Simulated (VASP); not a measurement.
Set up this calculation in VASP 6.6.1, as the native input.

```yaml
Task: relaxation of cell and atoms
Functional: r2SCAN
Potentials_or_basis: VASP PAW PBE potentials, release 64 (Na_pv, Cl)
Cutoff: 550 eV
k_mesh: 8 × 8 × 8
Occupations: gaussian, width 0.02 eV
Spin: no spin polarisation
Target_pressure: 30 GPa
Dipole_correction: no
Further_INCAR_settings: ALGO = Normal; EDIFF = 1e-07; IBRION = 2; EDIFFG = -0.002; NSW = 100; ISIF = 3
```

Crystal: NaCl.

```
Na Cl
1.0
     0.00000    2.44337    2.44337
     2.44337    0.00000    2.44337
     2.44337    2.44337    0.00000
Na Cl
1 1
Cartesian
  0.0000 0.0000 0.0000
  2.4434 2.4434 2.4434
```

The input as run:

POSCAR

```
NaCl
1.0
    0.0000000000      2.4433738950      2.4433738950
    2.4433738950      0.0000000000      2.4433738950
    2.4433738950      2.4433738950      0.0000000000
Na Cl
1 1
Direct
    0.0000000000      0.0000000000      0.0000000000
    0.5000000000      0.5000000000      0.5000000000
```

INCAR.step1

```
SYSTEM = NaCl
PREC     = Accurate       ! precision mode
ENCUT    = 550            ! plane-wave cutoff, eV
ISMEAR   = 0              ! smearing method
SIGMA    = 0.02           ! smearing width, eV
LREAL    = .FALSE.        ! projectors in reciprocal space
LASPH    = .TRUE.         ! aspherical terms in the spheres
NELM     = 120            ! most SCF steps
GGA      = PE             ! functional
ALGO     = Normal         ! electronic algorithm
EDIFF    = 1E-5           ! SCF threshold, eV
LWAVE    = .TRUE.         ! write WAVECAR
LCHARG   = .FALSE.        ! write CHGCAR
GGA_COMPAT= .FALSE.      
IBRION   = 2              ! ionic algorithm
ISIF     = 3              ! what is computed and relaxed
EDIFFG   = -0.005         ! ionic threshold
NELMIN   = 4            
NSW      = 100            ! ionic steps
```

INCAR.step2

```
SYSTEM = NaCl
PREC     = Accurate       ! precision mode
ENCUT    = 550            ! plane-wave cutoff, eV
EDIFF    = 1E-7           ! SCF threshold, eV
ISMEAR   = 0              ! smearing method
SIGMA    = 0.02           ! smearing width, eV
LREAL    = .FALSE.        ! projectors in reciprocal space
LASPH    = .TRUE.         ! aspherical terms in the spheres
NELM     = 120            ! most SCF steps
ALGO     = Normal         ! electronic algorithm
ISIF     = 3              ! what is computed and relaxed
LWAVE    = .FALSE.        ! write WAVECAR
LCHARG   = .FALSE.        ! write CHGCAR
METAGGA  = R2SCAN         ! meta-GGA
LMIXTAU  = .TRUE.       
IBRION   = 2              ! ionic algorithm
NSW      = 100            ! ionic steps
EDIFFG   = -0.002         ! ionic threshold
PSTRESS  = 300.0        
ISTART   = 1            
GGA_COMPAT= .FALSE.      
NELMIN   = 4
```

KPOINTS

```
regular mesh
0
G
  8 8 8
  0 0 0
```

Potentials or basis: VASP PAW PBE potentials, release 64 (Na_pv, Cl).

The run is started by

```console
$ cat potpaw_PBE.64/Na_pv/POTCAR potpaw_PBE.64/Cl/POTCAR > POTCAR
$ cp INCAR.step1 INCAR
$ mpirun -np 1 vasp_std > vasp.out
$ cp INCAR.step2 INCAR
$ mpirun -np 1 vasp_std > vasp.out
```

Results of the run:

```
Relaxed volume                                             : 14.56 Å³/atom
Relaxed cell                                               : a = 3.453 Å, b = 3.453 Å, c = 3.453 Å, α = 60.00°, β = 60.00°, γ = 60.00°
Space group after relaxing (to 0.1 Å)                      : Fm-3m (No. 225)
Energy change on relaxing (the run minimises the enthalpy) : +5.4 meV/atom
Ionic steps                                                : 4
Pressure after relaxing                                    : 30.0 GPa
Band gap on the k mesh                                     : 7.73 eV (least direct gap 8.43 eV)
```

Caveat: the cell is relaxed towards a set pressure, so the run minimises the enthalpy, not the energy; the PAW data sets were made with another functional, which shifts forces and pressure a little.

Wall time 6.9 min on 1 thread of Intel Xeon 8481C, with other jobs on the host, peak memory 0.16 GiB.
